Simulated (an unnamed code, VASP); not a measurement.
SnC4: VASP beside the unnamed code

The input INCAR:

```
SYSTEM = SnC4
PREC = Accurate
ENCUT = 600
EDIFF = 1E-6
ISMEAR = 0
SIGMA = 0.2
LREAL = .FALSE.
LASPH = .TRUE.
NELM = 100
ALGO = Normal
ISIF = 3
LWAVE = .FALSE.
LCHARG = .FALSE.
GGA = PE
IBRION = 2
NSW = 36
EDIFFG = -0.08
```

KPOINTS

```
regular mesh
0
G
  4 4 2
  0 0 0
```

The input POSCAR:

```
SnC4
1.0
    4.9300000000      0.0000000000      0.0000000000
   -2.4650000000      4.2695052400      0.0000000000
    0.0000000000      0.0000000000      7.5000000000
Sn C
2 8
Direct
    0.3333333300      0.6666666700      0.5600000000
    0.6666666700      0.3333333300      0.4400000000
    0.3333333300      0.6666666700      0.0000000000
    0.1666670000      0.3333340000      0.0000000000
    0.6666660000      0.8333330000      0.0000000000
    0.1666670000      0.8333330000      0.0000000000
    0.6666666700      0.3333333300      0.0000000000
    0.8333330000      0.1666670000      0.0000000000
    0.8333330000      0.6666660000      0.0000000000
    0.3333340000      0.1666670000      0.0000000000
```

Input for the unnamed code:

```yaml
crystal:
  lattice:
    - [4.93, 0.0, 0.0]
    - [-2.465, 4.26950524, 0.0]
    - [0.0, 0.0, 7.5]
  atoms:
    - { symbol: Sn, position: [0.33333333, 0.66666667, 0.56] }
    - { symbol: Sn, position: [0.66666667, 0.33333333, 0.44] }
    - { symbol: C, position: [0.33333333, 0.66666667, 0.0] }
    - { symbol: C, position: [0.166667, 0.333334, 0.0] }
    - { symbol: C, position: [0.666666, 0.833333, 0.0] }
    - { symbol: C, position: [0.166667, 0.833333, 0.0] }
    - { symbol: C, position: [0.66666667, 0.33333333, 0.0] }
    - { symbol: C, position: [0.833333, 0.166667, 0.0] }
    - { symbol: C, position: [0.833333, 0.666666, 0.0] }
    - { symbol: C, position: [0.333334, 0.166667, 0.0] }
basis:
  ecutwfc: 420
kpoints:
  mp_grid: { grid: [4, 4, 2] }
hamiltonian:
  xc: pbe
scf:
  occupations: { method: gaussian, width: 0.2 }
  lower_state_search: "off"
output:
  forces: true
  stress: true
  eigenvalues: true
relax:
  adjacent_minimum: "off"
  f_tol: 0.08
  max_steps: 16
  cell: { stress_tol: 0.8 }
```

Alike in both runs: task relaxation of cell and atoms; functional PBE; k mesh 4 × 4 × 2; occupations gaussian, width 0.2 eV; no spin polarisation.

|  | VASP | unnamed code |
| --- | --- | --- |
| version | VASP 6.6.1 | unnamed code |
| potentials or method | VASP PAW PBE potentials, release 64 (Sn_d, C), cutoff 600 eV | scalar-relativistic, plane waves, PAW |
| valence electrons in the cell | 60 | 60 |

```tsv
	VASP	unnamed code	unnamed code less VASP
gap on the k mesh at the Fermi level, each at its own relaxed structure (eV)	none	none	-
relaxed volume (Å³/atom)	18.34	17.76	-0.583
relaxed length of the cell vector where the two differ most in proportion (Å)	8.751	8.472	-0.2793
```

A gap of «none» marks a metal or a gap that the smearing closes.

The k mesh is coarse, so the values compare programs but aren't converged. Noted on VASP's run: the volume moved by over 15 %.

Time and hardware:

|  | VASP | unnamed code |
| --- | --- | --- |
| wall time | not given | 52 s |
| run on | 1 core | 1 thread |
| processor | Intel Xeon 6975P-C (Granite Rapids) | Intel Xeon at 2.5 GHz (Skylake/Cascade Lake) |
| launch command | `mpirun -np 1 vasp_std > vasp.out` | `dft run input.yaml --threads 1 --pin off --max-ram 2560MiB --backend cpu --events-out ev --progress --plain --runs-dir out` |

Each run was timed once on a shared host, so it is rough. The unnamed code's time covers its whole relaxation, of 7 steps. The unnamed code was a development build.
